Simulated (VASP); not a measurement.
Set up this calculation in VASP 6.6.1, as the native input.

* Task: single point
* Functional: r2SCAN
* Potentials or basis: VASP PAW PBE potentials, release 64 (Pb_d)
* Cutoff: 520 eV
* k mesh: 9 × 9 × 5
* Occupations: fermi-dirac, width 0.05 eV
* Spin: no spin polarisation
* Dipole correction: no
* Further INCAR settings: ALGO = Normal; EDIFF = 1e-07; NBANDS = 21

Crystal: Pb.

```
CELL_PARAMETERS angstrom
3.07859 -1.77335 0.00000
3.07859 1.77335 0.00000
-2.14330 0.00000 6.17543
ATOMIC_POSITIONS crystal
Pb 0.90851 0.90851 0.72629
Pb 0.09149 0.09149 0.27371
```

The input as run:

POSCAR

```
Pb
1.0
    3.0785930676     -1.7733531272      0.0000000000
    3.0785930676      1.7733531272      0.0000000000
   -2.1433008646      0.0000000000      6.1754343928
Pb
2
Direct
    0.9085084100      0.9085084100      0.7262922000
    0.0914915900      0.0914915900      0.2737078000
```

INCAR.step1

```
SYSTEM = Pb
  ALGO = Normal
  EDIFF = 1E-4
  ENCUT = 520
  GGA = PE
  ISMEAR = -1
  LASPH = .TRUE.
  LCHARG = .FALSE.
  LREAL = .FALSE.
  LWAVE = .TRUE.
  NBANDS = 21
  NELM = 80
  PREC = Accurate
  SIGMA = 0.05
```

INCAR.step2

```
SYSTEM = Pb
  ALGO = Normal
  EDIFF = 1E-7
  ENCUT = 520
  ISIF = 2
  ISMEAR = -1
  ISTART = 1
  LASPH = .TRUE.
  LCHARG = .TRUE.
  LELF = .TRUE.
  LMIXTAU = .TRUE.
  LREAL = .FALSE.
  LVHAR = .TRUE.
  LWAVE = .FALSE.
  METAGGA = R2SCAN
  NBANDS = 21
  NELM = 80
  PREC = Accurate
  SIGMA = 0.05
```

KPOINTS

```
k-points
0
G
  9 9 5
  0 0 0
```

Potentials or basis: VASP PAW PBE potentials, release 64 (Pb_d).

Launch:

```sh
$ cat potpaw_PBE.64/Pb_d/POTCAR > POTCAR
$ cp INCAR.step1 INCAR
$ mpirun -np 1 vasp_std > vasp.out
$ cp INCAR.step2 INCAR
$ mpirun -np 1 vasp_std > vasp.out
```

It gave:

The pressure is -1.8 GPa. The largest force is 0.216 eV/Å and the band gap on the k mesh is zero (bands 14 and 15 overlap by 7.67 eV).

Caveat: the PAW data sets were made with another functional, which shifts forces and pressure a little; spin-orbit coupling is left out, which moves the levels of the heavy elements.

Run time: 4.9 min on 1 thread of Intel(R) Xeon(R) Platinum 8488C (Sapphire Rapids) (shared host), peak memory 0.29 GiB.
